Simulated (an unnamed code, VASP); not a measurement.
**SnTe in VASP and in the unnamed code**

Contents of POSCAR:

```
SnTe
1.0
    0.0000000000      3.1508500000      3.1508500000
    3.1508500000      0.0000000000      3.1508500000
    3.1508500000      3.1508500000      0.0000000000
Te Sn
1 1
Direct
    0.5000000000      0.5000000000      0.5000000000
    0.0000000000      0.0000000000      0.0000000000
```

File INCAR.step1:

```
SYSTEM = SnTe
PREC = Accurate ; ENCUT = 520
EDIFF = 1E-5 ; ISMEAR = -1
SIGMA = 0.05 ; LREAL = .FALSE.
LASPH = .TRUE. ; NELM = 80
ALGO = Normal ; ISIF = 2
LWAVE = .TRUE. ; LCHARG = .FALSE.
GGA = PE ; NBANDS = 17
```

INCAR.step2

```
SYSTEM = SnTe
PREC = Accurate ; ENCUT = 520
EDIFF = 1E-6 ; ISMEAR = -1
SIGMA = 0.05 ; LREAL = .FALSE.
LASPH = .TRUE. ; NELM = 80
ALGO = Normal ; ISIF = 2
LWAVE = .FALSE. ; LCHARG = .FALSE.
METAGGA = R2SCAN ; LHFCALC = .TRUE.
AEXX = 0.1 ; LMIXTAU = .TRUE.
PRECFOCK = Normal ; ISTART = 1
NBANDS = 17
```

Contents of KPOINTS:

```
Automatic mesh
0
G
  4 4 4
  0 0 0
```

The input input.yaml:

```yaml
crystal:
  lattice:
    - [0.0, 3.15085, 3.15085]
    - [3.15085, 0.0, 3.15085]
    - [3.15085, 3.15085, 0.0]
  atoms:
    - { symbol: Te, position: [0.5, 0.5, 0.5] }
    - { symbol: Sn, position: [0.0, 0.0, 0.0] }
hamiltonian:
  xc: { exchange: r2scan, correlation: r2scan, exx: { coeff: 0.1 } }
  pseudopotentials: { kind: paw }
kpoints:
  mp_grid: { grid: [4, 4, 4] }
scf:
  occupations: { method: fermi_dirac, width: 0.05 }
output:
  forces: true
  stress: true
  eigenvalues: true
```

Alike in both runs: task single point; functional r2SCAN-based global hybrid with a share of 0.1 of exact exchange; k mesh 4 × 4 × 4; occupations fermi-dirac, width 0.05 eV; no spin polarisation.

```csv
,VASP,unnamed code
version,VASP 6.6.1,unnamed code
potentials or method,"VASP PAW PBE potentials, release 64 (Te, Sn_d)",unnamed-code PAW
plane-wave cutoff (eV),520,500
valence electrons in the cell,20,30
```

```csv
,VASP,unnamed code,unnamed code less VASP
gap on the k mesh at the Fermi level (eV),0.32,0.31,-0.012
least direct gap on the mesh (eV),0.32,0.31,-0.012
pressure (GPa),1.5,1.6,+0.13
```

VASP's potentials were made for PBE, not for r2SCAN-based global hybrid. VASP's potentials hold 20 valence electrons a cell and the unnamed code's 30, so a difference there can come from the potentials and not from the codes.

The k mesh is coarse, so the values compare programs but aren't converged. Neither program's run includes spin-orbit coupling.

Run times:

- unnamed code: 16 s of wall time on 2 threads of an Arm Neoverse V2, started by `dft run input.yaml --threads 2 --pin off --max-ram 5632MiB --backend cpu --events-out ev --progress --plain --runs-dir out`.

Each run was timed once on a shared host, so it is rough. A time includes anything else that the run computed. The unnamed code was a development build.
